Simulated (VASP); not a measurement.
# Cu (Fm-3m) in VASP: relaxation of cell and atoms with PBEsol

Aim: the relaxation of cell and atoms of Cu with PBEsol.

All numbers are computed with VASP 6.6.1; they aren't measurements. Logs are shortened: lines on timing, memory, paths and dates and some standing lists are left out, and cuts for length are marked.

### Step 1. The cell of the first run

It takes space group Fm-3m (No. 225, cubic). The conventional cell has a = 3.564 Å, b = 3.564 Å, c = 3.564 Å, α = 90.00°, β = 90.00°, γ = 90.00°. Cu (site symmetry m-3m) has 12 Cu at 2.52 Å within 3.3 Å.

### Step 2. Relaxation of cell and atoms, PBEsol

INCAR reads:

```
SYSTEM = Cu
ALGO = Normal
EDIFF = 1E-7
EDIFFG = -0.001
ENCUT = 600
GGA = PS
GGA_COMPAT = .FALSE.
IBRION = 2
ISIF = 3
ISMEAR = -1
LASPH = .TRUE.
LCHARG = .FALSE.
LREAL = .FALSE.
LWAVE = .FALSE.
NELM = 120
NELMIN = 4
NSW = 80
PREC = Accurate
SIGMA = 0.15
```

KPOINTS reads:

```
k-points
0
G
  20 20 20
  0 0 0
```

POSCAR reads:

```
Cu
1.0
    0.0000000000      1.7817854028      1.7817854028
    1.7817854028      0.0000000000      1.7817854028
    1.7817854028      1.7817854028      0.0000000000
Cu
1
Direct
    0.0000000000      0.0000000000      0.0000000000
```

Potentials or basis: VASP PAW PBE potentials, release 64 (Cu).

The run is started by

```console
> cat potpaw_PBE.64/Cu/POTCAR > POTCAR
> mpirun -np 1 vasp_std > vasp.out
```

OUTCAR:

```text
SYSTEM = Cu
   EDIFF = 1E-7
   EDIFFG = -0.001
   ENCUT = 600
   GGA = PS
   IBRION = 2
   ISIF = 3
   ISMEAR = -1
   LASPH = .TRUE.
   LREAL = .FALSE.
   NELM = 120
   NELMIN = 4
   NSW = 80
   PREC = Accurate

 ion  position               nearest neighbor table
   1  0.000  0.000  0.000-

  LATTYP: Found a face centered cubic cell.
 ALAT       =     3.5635708056

  Lattice vectors:

 A1 = (   0.0000000000,   1.7817854028,   1.7817854028)
 A2 = (   1.7817854028,   0.0000000000,   1.7817854028)
 A3 = (   1.7817854028,   1.7817854028,   0.0000000000)

Analysis of symmetry for initial positions (statically):
=====================================================================
 Subroutine PRICEL returns:
 Original cell was already a primitive cell.

 Routine SETGRP: Setting up the symmetry group for a
 face centered cubic supercell.

 Subroutine GETGRP returns: Found 48 space group operations
 (whereof 48 operations were pure point group operations)
 out of a pool of 48 trial point group operations.

The static configuration has the point symmetry O_h .

Analysis of symmetry for dynamics (positions and initial velocities):
=====================================================================
 Subroutine PRICEL returns:
 Original cell was already a primitive cell.

 Routine SETGRP: Setting up the symmetry group for a
 face centered cubic supercell.

 Subroutine GETGRP returns: Found 48 space group operations
 (whereof 48 operations were pure point group operations)
 out of a pool of 48 trial point group operations.

The dynamic configuration has the point symmetry O_h .

 Subroutine INISYM returns: Found 48 space group operations
 (whereof 48 operations are pure point group operations),
 and found     1 'primitive' translations

----------------------------------------------------------------------------------------

                                     Primitive cell

  volume of cell :      11.3135

  direct lattice vectors                    reciprocal lattice vectors
     0.000000000  1.781785403  1.781785403    -0.280617407  0.280617407  0.280617407
     1.781785403  0.000000000  1.781785403     0.280617407 -0.280617407  0.280617407
     1.781785403  1.781785403  0.000000000     0.280617407  0.280617407 -0.280617407

  length of vectors
     2.519825082  2.519825082  2.519825082     0.486043607  0.486043607  0.486043607

  position of ions in fractional coordinates (direct lattice)
     0.000000000  0.000000000  0.000000000

  ion indices of the primitive-cell ions
   primitive index   ion index
                 1           1

----------------------------------------------------------------------------------------

 KPOINTS: k-points

Automatic generation of k-mesh.
 Grid dimensions read from file:
 generate k-points for:   20   20   20

 Generating k-lattice:

  Cartesian coordinates                     Fractional coordinates (reciprocal lattice)
    -0.014030870  0.014030870  0.014030870     0.050000000  0.000000000  0.000000000
     0.014030870 -0.014030870  0.014030870     0.000000000  0.050000000  0.000000000
     0.014030870  0.014030870 -0.014030870     0.000000000  0.000000000  0.050000000

  Length of vectors
     0.024302180  0.024302180  0.024302180

  Shift w.r.t. Gamma in fractional coordinates (k-lattice)
     0.000000000  0.000000000  0.000000000

 Subroutine IBZKPT returns following result:
 ===========================================

 Found    256 irreducible k-points:

 Following reciprocal coordinates:
            Coordinates               Weight
  0.000000  0.000000  0.000000      1.000000
  0.050000  0.000000  0.000000      8.000000
  0.100000  0.000000  0.000000      8.000000
  0.150000  0.000000  0.000000      8.000000
  0.200000  0.000000  0.000000      8.000000
  0.250000  0.000000  0.000000      8.000000
[... 16 lines left out ...]
 -0.400000  0.050000  0.000000     24.000000
 -0.350000  0.050000  0.000000     24.000000
 [... further k-points ...]
   k-points           NKPTS =    256   k-points in BZ     NKDIM =    256   number of bands    NBANDS=      9
   number of dos      NEDOS =    301   number of ions     NIONS =      1
   total plane-waves  NPLWV =   8000
   dimension x,y,z NGX =    20 NGY =   20 NGZ =   20
   dimension x,y,z NGXF=    40 NGYF=   40 NGZF=   40
   ions per type =               1
   NGX,Y,Z   is equivalent  to a cutoff of  13.20, 13.20, 13.20 a.u.
   NGXF,Y,Z  is equivalent  to a cutoff of  26.39, 26.39, 26.39 a.u.
 SYSTEM =  Cu
   PREC   = accura    normal or accurate (medium, high low for compatibility)
   ISTART =      0    job   : 0-new  1-cont  2-samecut
   ICHARG =      2    charge: 1-file 2-atom 10-const
   ISPIN  =      1    spin polarized calculation?
   LNONCOLLINEAR =      F non collinear calculations
   LSORBIT =      F    spin-orbit coupling
   LASPH  =      T    aspherical Exc in radial PAW
   ENCUT  =  600.0 eV  44.10 Ry    6.64 a.u.   5.03  5.03  5.03*2*pi/ulx,y,z
   NELM   =    120;   NELMIN=  4; NELMDL= -5     # of ELM steps
   EDIFF  = 0.1E-06   stopping-criterion for ELM
   LREAL  =      F    real-space projection
   EDIFFG = -.1E-02   stopping-criterion for IOM
   NSW    =     80    number of steps for IOM
   IBRION =      2    ionic relax: 0-MD 1-quasi-New 2-CG
   NFREE  =      1    steps in history (QN), initial steepest desc. (CG)
   ISIF   =      3    stress and relaxation
   ISYM   =      2    0-nonsym 1-usesym 2-fastsym
   POTIM  = 0.5000    time-step for ionic-motion
   TEBEG  =    0.0;   TEEND  =   0.0 temperature during run
   PSTRESS=    0.0 pullay stress
   NELECT =      11.0000    total number of electrons
   NUPDOWN=      -1.0000    fix difference up-down
   EMIN   =  10.00;   EMAX   =-10.00  energy-range for DOS
   EFERMI =   0.00;   METHOD = LEGACY
   ISMEAR =    -1;   SIGMA  =   0.15  broadening in eV -4-tet -1-fermi 0-gaus
   EFERMI_NEDOS =   21; number of points for ismear=-14 and -15
   IALGO  =     38    algorithm
   IMIX   =      4    mixing-type and parameters
     AMIX     =   0.40;   BMIX     =  1.00
     AMIX_MAG =   1.60;   BMIX_MAG =  1.00
  volume/ion in A,a.u.               =      11.31        76.35
  Fermi-wavevector in a.u.,A,eV,Ry     =   1.621836  3.064826 35.788122  2.630353
  Thomas-Fermi vector in A             =   2.715547
   LORBIT       =      0    0 simple, 1 ext, 2 COOP (PROOUT), +10 PAW based schemes
   GGA     = PS    functional components
   LHFCALC =     F    Hartree Fock is set to
   AEXX    =    0.0000 exact exchange contribution
   IVDW    =     0    specifies the selected vdW correction
   LEPSILON=     F    determine dielectric tensor
   LRPA    =     F    only Hartree local field effects (RPA)
 conjugate gradient relaxation of ions
 non-spin polarized calculation
  energy-cutoff  :      600.00
  volume of cell :       11.31
 maximum number of plane-waves:       388
   NGX =  9   NGY =  9   NGZ =  9

--------------------------------------- Ionic step        1  -------------------------------------------

 number of electron      11.0000013 magnetization

 Free energy of the ion-electron system (eV)
  ---------------------------------------------------
  ext. energy  EPLUGINS =         0.00000000
  ---------------------------------------------------
  free energy    TOTEN  =        -4.31980928 eV

  energy without entropy =       -4.29843589  energy(sigma->0) =       -4.30912258

------------------------ aborting loop because EDIFF is reached ----------------------------------------

  FORCE on cell =-STRESS in cart. coord.  units (eV):
  Direction    XX          YY          ZZ          XY          YZ          ZX
  --------------------------------------------------------------------------------------
  -------------------------------------------------------------------------------------
  Total        0.0603158      0.0603158      0.0603158     -0.0000000      0.0000000      0.0000000
  in kB        8.5417248      8.5417248      8.5417248     -0.0000000      0.0000000      0.0000000
  external PRESSURE =       8.5417248 kB  Pullay stress =       0.0000000 kB

 VOLUME and BASIS-vectors are now :
 -----------------------------------------------------------------------------
  energy-cutoff  :      600.00
  volume of cell :       11.31
      direct lattice vectors                 reciprocal lattice vectors
     0.000000000  1.781785403  1.781785403    -0.280617407  0.280617407  0.280617407
     1.781785403  0.000000000  1.781785403     0.280617407 -0.280617407  0.280617407
     1.781785403  1.781785403  0.000000000     0.280617407  0.280617407 -0.280617407
[... 71 lines left out ...]
 POSITION                                       TOTAL-FORCE (eV/Angst)
 -----------------------------------------------------------------------------------
      0.00000      0.00000     -0.00000        -0.000000      0.000000      0.000000
 -----------------------------------------------------------------------------------
    total drift:                                0.000000     -0.000000      0.000000

  FREE ENERGIE OF THE ION-ELECTRON SYSTEM (eV)
  ---------------------------------------------------
  free  energy   TOTEN  =        -4.3199594854 eV

  energy  without entropy=       -4.2985259358  energy(sigma->0) =       -4.30924271

--------------------------------------- Ionic step        4  -------------------------------------------

 number of electron      11.0000013 magnetization

 Free energy of the ion-electron system (eV)
  ---------------------------------------------------
  ext. energy  EPLUGINS =         0.00000000
  ---------------------------------------------------
  free energy    TOTEN  =        -4.31995943 eV

  energy without entropy =       -4.29852438  energy(sigma->0) =       -4.30924190

 E-fermi :   7.8820     XC(G=0): -13.1305

 val. band max:        7.8776246441   @ k =  -0.4500   0.1000   0.0000
 cond. band min:       7.8949407944   @ k =   0.4500   0.3500   0.0000
 fundamental gap:      0.0173161502
 Fermi energy:         7.8820067766

 k-point     1 :       0.0000    0.0000    0.0000
  band No.  band energies     occupation
      1      -1.8050      2.00000
      2       4.7276      2.00000
      3       4.7276      2.00000
      4       4.7276      2.00000
      5       5.6096      2.00000
      6       5.6096      2.00000
      7      30.7618      0.00000
      8      33.6713      0.00000
      9      33.6713      0.00000

 k-point     2 :       0.0500    0.0000    0.0000
  band No.  band energies     occupation
      1      -1.7113      2.00000
      2       4.7067      2.00000
      3       4.7462      2.00000
      4       4.7462      2.00000
      5       5.6020      2.00000
      6       5.6020      2.00000
      7      30.3006      0.00000
      8      32.3799      0.00000
      9      33.3611      0.00000
[... 253 lines left out ...]
 k-point    24 :      -0.3500    0.0500    0.0000
  band No.  band energies     occupation
      1       2.0943      2.00000
      2       4.7571      2.00000
      3       4.8000      2.00000
      4       4.9084      2.00000
      5       5.9410      2.00000
      6       6.2345      1.99997
      7      15.3556      0.00000
      8      28.0680      0.00000
      9      30.4526      0.00000

 [... further k-points ...]

------------------------ aborting loop because EDIFF is reached ----------------------------------------

  FORCE on cell =-STRESS in cart. coord.  units (eV):
  Direction    XX          YY          ZZ          XY          YZ          ZX
  --------------------------------------------------------------------------------------
  -------------------------------------------------------------------------------------
  Total       -0.0003327     -0.0003327     -0.0003327     -0.0000000      0.0000000     -0.0000000
  in kB       -0.0468664     -0.0468664     -0.0468664     -0.0000000      0.0000000     -0.0000000
  external PRESSURE =      -0.0468664 kB  Pullay stress =       0.0000000 kB

 VOLUME and BASIS-vectors are now :
 -----------------------------------------------------------------------------
  energy-cutoff  :      600.00
  volume of cell :       11.37
      direct lattice vectors                 reciprocal lattice vectors
     0.000000000  1.784856246  1.784856246    -0.280134605  0.280134605  0.280134605
     1.784856246  0.000000000  1.784856246     0.280134605 -0.280134605  0.280134605
     1.784856246  1.784856246 -0.000000000     0.280134605  0.280134605 -0.280134605

 POSITION                                       TOTAL-FORCE (eV/Angst)
 -----------------------------------------------------------------------------------
      0.00000      0.00000     -0.00000        -0.000000      0.000000     -0.000000
 -----------------------------------------------------------------------------------
    total drift:                                0.000000     -0.000000      0.000000

  FREE ENERGIE OF THE ION-ELECTRON SYSTEM (eV)
  ---------------------------------------------------
  free  energy   TOTEN  =        -4.3199594264 eV

  energy  without entropy=       -4.2985243791  energy(sigma->0) =       -4.30924190

 reached required accuracy - stopping structural energy minimisation
```

Run time: 55 s. Hardware: 1 thread of Intel Xeon 8481C, shared host; peak memory 0.15 GiB.

Results:

```
Free energy                           : -4.3200 eV
Relaxed volume                        : 11.37 Å³/atom
Relaxed cell                          : a = 2.524 Å, b = 2.524 Å, c = 2.524 Å, α = 60.00°, β = 60.00°, γ = 60.00°
Space group after relaxing (to 0.1 Å) : Fm-3m (No. 225)
Energy gained by relaxing             : 0.2 meV/atom
Ionic steps                           : 4
Pressure after relaxing               : 0.0 GPa
Band gap on the k mesh                : zero (an odd number of electrons rules out a gap without spin polarisation)
```

Step by step:
| step | energy change (eV) | largest force (eV/Å) | pressure (GPa) | volume (Å³) |
| --- | --- | --- | --- | --- |
| 1 | 0.0000 | 0.0000 | 0.85 | 11.31 |
| 2 | -0.0001 | 0.0000 | -0.59 | 11.41 |
| 3 | -0.0002 | 0.0000 | 0.02 | 11.37 |
| 4 | -0.0002 | 0.0000 | 0.00 | 11.37 |

Final structure:
```
Cu
1.0
     0.00000    1.78486    1.78486
     1.78486    0.00000    1.78486
     1.78486    1.78486    0.00000
Cu
1
Direct
  0.00000 0.00000 0.00000
```

Levels at points of the mesh, in eV from the Fermi level:
```
           k point  band 3  band 4  band 5  band 6  band 7  band 8  band 9
(0.00, 0.00, 0.00)   -3.15   -3.15   -2.27   -2.27   22.88   25.79   25.79
(0.50, 0.00, 0.00)   -3.19   -1.67   -1.67   -1.16    3.92   21.35   22.60
(0.50, 0.50, 0.00)   -1.69   -1.52   -1.52    1.42    7.36   13.32   13.32
```

Caveat: the PAW data sets were made with another functional, which shifts forces and pressure a little.
